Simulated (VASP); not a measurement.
# Ta (I4/mmm) in VASP: further runs, part 2 of 2

VASP 6.6.1.

### 4 Electric field gradients, PBEsol (zz strain of -1 %)

INCAR

```
SYSTEM = Ta
PREC     = Accurate       ! precision mode
ENCUT    = 400            ! plane-wave cutoff, eV
EDIFF    = 1E-8           ! SCF threshold, eV
ISMEAR   = -1             ! smearing method
SIGMA    = 0.08           ! smearing width, eV
LREAL    = .FALSE.        ! projectors in reciprocal space
LASPH    = .TRUE.         ! aspherical terms in the spheres
NELM     = 120            ! most SCF steps
ALGO     = Normal         ! electronic algorithm
ISIF     = 2              ! what is computed and relaxed
LWAVE    = .FALSE.        ! write WAVECAR
LCHARG   = .FALSE.        ! write CHGCAR
GGA      = PS             ! functional
LEFG     = .TRUE.       
NBANDS   = 12             ! bands
GGA_COMPAT= .FALSE.
```

KPOINTS

```
Automatic mesh
0
G
  17 17 17
  0 0 0
```

POSCAR

```
Ta
1.0
   -1.6512800000      1.6512800000      1.6347672000
    1.6512800000     -1.6512800000      1.6347672000
    1.6512800000      1.6512800000     -1.6347672000
Ta
1
Direct
    0.0000000000      0.0000000000      0.0000000000
```

Potentials or basis: VASP PAW PBE potentials, release 64 (Ta_pv).

Started as:

```
> cat potpaw_PBE.64/Ta_pv/POTCAR > POTCAR
> mpirun -np 1 vasp_std > vasp.out
```

OUTCAR:

```text
SYSTEM = Ta
   PREC = Accurate
   ENCUT = 400
   EDIFF = 1E-8
   ISMEAR = -1
   LREAL = .FALSE.
   LASPH = .TRUE.
   NELM = 120
   ISIF = 2
   GGA = PS

 ion  position               nearest neighbor table
   1  0.000  0.000  0.000-

  LATTYP: Found a body centered tetragonal cell.
 ALAT       =     3.3025600000
 C/A-ratio  =     0.9900000000

  Lattice vectors:

 A1 = (  -1.6512800000,   1.6512800000,   1.6347672000)
 A2 = (   1.6512800000,  -1.6512800000,   1.6347672000)
 A3 = (   1.6512800000,   1.6512800000,  -1.6347672000)

Analysis of symmetry for initial positions (statically):
[... 562 lines left out ...]
    total drift:                                0.000000     -0.000000      0.000000

  FREE ENERGIE OF THE ION-ELECTRON SYSTEM (eV)
  ---------------------------------------------------
  free  energy   TOTEN  =       -12.5643161343 eV

  energy  without entropy=      -12.5371220997  energy(sigma->0) =      -12.55071912

 Electric field gradients (V/A^2)
---------------------------------------------------------------------
 ion       V_xx      V_yy      V_zz      V_xy      V_xz      V_yz
---------------------------------------------------------------------
   1       3.493     3.493    -6.986    -0.000    -0.000    -0.000
---------------------------------------------------------------------

 Electric field gradients after diagonalization (V/A^2)
 (convention: |V_zz| > |V_xx| > |V_yy|)
----------------------------------------------------------------------
 ion       V_xx      V_yy      V_zz     asymmetry (V_yy - V_xx)/ V_zz
----------------------------------------------------------------------
   1       3.493     3.493    -6.986       0.000
----------------------------------------------------------------------

           NMR quadrupolar parameters

 Cq : quadrupolar parameter    Cq=e*Q*V_zz/h
 eta: asymmetry parameters     (V_yy - V_xx)/ V_zz
 Q  : nuclear electric quadrupole moment in mb (millibarn)
----------------------------------------------------------------------
 ion       Cq(MHz)       eta       Q (mb)
----------------------------------------------------------------------
   1      -0.017       0.000       1.000
----------------------------------------------------------------------
```

OSZICAR:

```text
N       E                     dE             d eps       ncg     rms          rms(c)
DAV:   1     0.503663694915E+02    0.50366E+02   -0.53740E+03  9796   0.724E+02
DAV:   2    -0.122715757510E+02   -0.62638E+02   -0.61154E+02 10772   0.217E+02
DAV:   3    -0.130662706384E+02   -0.79469E+00   -0.79004E+00 11572   0.242E+01
DAV:   4    -0.130681525912E+02   -0.18820E-02   -0.18818E-02 10808   0.129E+00
DAV:   5    -0.130681588923E+02   -0.63011E-05   -0.63001E-05 11580   0.685E-02    0.141E+01
DAV:   6    -0.126822722168E+02    0.38589E+00   -0.30356E-01 11624   0.582E+00    0.684E+00
DAV:   7    -0.125658815944E+02    0.11639E+00   -0.26795E-01 11348   0.504E+00    0.368E-01
DAV:   8    -0.125643617411E+02    0.15199E-02   -0.77800E-03 10380   0.752E-01    0.125E-01
DAV:   9    -0.125643193596E+02    0.42381E-04   -0.13176E-04 11304   0.120E-01    0.237E-02
DAV:  10    -0.125643162105E+02    0.31491E-05   -0.31772E-06 10796   0.190E-02    0.334E-03
DAV:  11    -0.125643161661E+02    0.44352E-07   -0.12801E-07 10864   0.386E-03    0.306E-04
DAV:  12    -0.125643161290E+02    0.37178E-07   -0.17665E-09  6900   0.464E-04    0.879E-05
DAV:  13    -0.125643161343E+02   -0.53692E-08   -0.31278E-10  5464   0.201E-04
   1 F= -.12564316E+02 E0= -.12550719E+02  d E =-.271940E-01
```

Run time: 38 s. Hardware: 1 thread of Intel Xeon 8481C, shared host; peak memory 0.17 GiB.

Results:

| Quantity | Value |
| --- | --- |
| Free energy | -12.5643 eV |
| Pressure | -1.7 GPa |
| Band gap on the k mesh | zero (an odd number of electrons rules out a gap without spin polarisation) |
| Largest electric field gradient by atom | Ta -7.0 V/Å² |

Levels at points of the mesh, in eV from the Fermi level:
```csv
k point,band 3,band 4,band 5,band 6,band 7,band 8,band 9,band 10
"(0.00, 0.00, 0.00)",-32.98,-7.97,0.64,0.77,0.77,3.94,4.12,14.70
```

Electric field gradients, principal values (V/Å²):
```csv
atom,least,middle,greatest (by size)
1 Ta,3.493,3.493,-6.986
```

Caveat: the cell differs from its parent crystal (zz strain of -1 %); without QUAD_EFG the Cq values of the log hold for a quadrupole moment of 1 mb, not for the nuclei; the PAW data sets were made with another functional, which shifts forces and pressure a little; spin-orbit coupling is left out, which moves the levels of the heavy elements.

### 5 The runs side by side

```tsv
cell	gap on the mesh (eV)	pressure (GPa)
a = 2.803 Å, angles 110.3, 110.3, 107.8°, 1 atom	none	9.9
a = 2.870 Å, angles 109.7, 109.7, 108.9°, 1 atom	none	-5.6
a = 2.851 Å, angles 109.2, 109.2, 110.0°, 1 atom	none	-1.7
```

Alike in all rows: task electric field gradients; level PBEsol; potentials or basis VASP PAW PBE potentials, release 64 (Ta_pv); no spin polarisation; k mesh 17 × 17 × 17; cutoff (eV) 400; smearing fermi-dirac 0.08 eV.

Caveats: the PAW data sets were made with another functional, which shifts forces and pressure a little; spin-orbit coupling is left out, which moves the levels of the heavy elements; the cell stands under pressure (at least some runs); the cell stands under tension (at least some runs).

Total energies depend on the potentials used, so only differences within one code and one set of settings carry meaning.
